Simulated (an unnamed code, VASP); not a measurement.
## Two plane-wave programs on Te2Mo

Contents of POSCAR:

```
Te2Mo
1.0
    3.4545206481      0.0000000000      0.0000000000
   -1.7272603240      2.9917026392      0.0000000000
    0.0000000000      0.0000000000     31.5341825584
Mo Te
1 2
Direct
    0.3333333333      0.6666666667      0.2854045759
    0.6666666667      0.3333333333      0.3434055436
    0.6666666667      0.3333333333      0.2274036083
```

INCAR.step1

```
  PREC = Accurate
  ENCUT = 520
  EDIFF = 1E-5
  ISMEAR = 0
  SIGMA = 0.01
  LREAL = False
  LASPH = True
  NELM = 60
  ALGO = Normal
  ISIF = 2
  LWAVE = True
  LCHARG = False
  LDIPOL = True
  IDIPOL = 3
  DIPOL = 0.5 0.5 0.285
  NBANDS = 20
  GGA = PE
```

Contents of INCAR.step2:

```
  PREC = Accurate
  ENCUT = 520
  EDIFF = 1E-7
  ISMEAR = 0
  SIGMA = 0.01
  LREAL = False
  LASPH = True
  NELM = 60
  ALGO = Normal
  ISIF = 2
  LWAVE = False
  LCHARG = False
  LDIPOL = True
  IDIPOL = 3
  DIPOL = 0.5 0.5 0.285
  GGA = PE
  LHFCALC = True
  HFSCREEN = 0.2079
  PRECFOCK = Normal
  NBANDS = 20
  ISTART = 1
```

The input KPOINTS:

```
Automatic mesh
0
Gamma
  6 6 1
```

Input for the unnamed code:

```yaml
crystal:
  lattice:
    - [3.4545206481, 0.0, 0.0]
    - [-1.727260324, 2.9917026392, 0.0]
    - [0.0, 0.0, 31.5341825584]
  atoms:
    - { symbol: Mo, position: [0.3333333333, 0.6666666667, 0.2854045759] }
    - { symbol: Te, position: [0.6666666667, 0.3333333333, 0.3434055436] }
    - { symbol: Te, position: [0.6666666667, 0.3333333333, 0.2274036083] }
  periodic: [true, true, false]
kpoints:
  mp_grid: { grid: [6, 6, 1] }
  band_path:
    path:
      - [0.0, 0.0, 0.0]
      - [0.5, 0.0, 0.0]
      - [0.3333333333, 0.3333333333, 0.0]
      - [0.190104, 0.190104, 0.0]
    npoints: 1
hamiltonian:
  xc: hse06
scf:
  occupations: { method: fixed }
  n_extra_bands: 4
output:
  forces: true
  stress: true
  eigenvalues: true
```

Change from the starting cell: hydrostatic strain -3.0%.

Alike in both runs: task single point; functional HSE06; k mesh 6 × 6 × 1; no spin polarisation.

|  | VASP | unnamed code |
| --- | --- | --- |
| version | VASP 6.6.1 | unnamed code |
| potentials or method | VASP PAW PBE potentials, release 64 (Mo_sv, Te) | plane waves, PAW |
| plane-wave cutoff (eV) | 520 | 420 |
| occupations | gaussian, width 0.01 eV | fixed |
| valence electrons in the cell | 26 | 46 |

|  | VASP | unnamed code | unnamed code less VASP |
| --- | --- | --- | --- |
| gap on the k mesh at the Fermi level (eV) | 1.68 | 1.69 | +0.009 |
| rms of the force components (eV/Å) | 0.155 | 0.145 | -0.0102 |

Atom by atom the forces differ by 0.010 eV/Å (rms over components). VASP's potentials hold 26 valence electrons a cell and the unnamed code's 46, so a difference there can come from the potentials and not from the codes. The unnamed code's warnings: stress exchange threshold loose, stress scf threshold loose.

Spin-orbit coupling is off throughout.

Time and hardware:

|  | unnamed code | VASP |
| --- | --- | --- |
| wall time | 88 s | not given |
| run on | 4 threads | 1 core |
| processor | Arm Neoverse V2 | AMD EPYC 7R13 (Zen 3) |
| launch command | `dft run input.yaml --threads 4 --pin off --max-ram 5529MiB --backend cpu --events-out ev --progress --plain --runs-dir out` | `mpirun -np 1 vasp_std > vasp.out` |

Each run was timed once on a host shared with other jobs, which can slow it. A time includes anything else that the run computed. The unnamed code was a development build. These times show the scale of the cost.
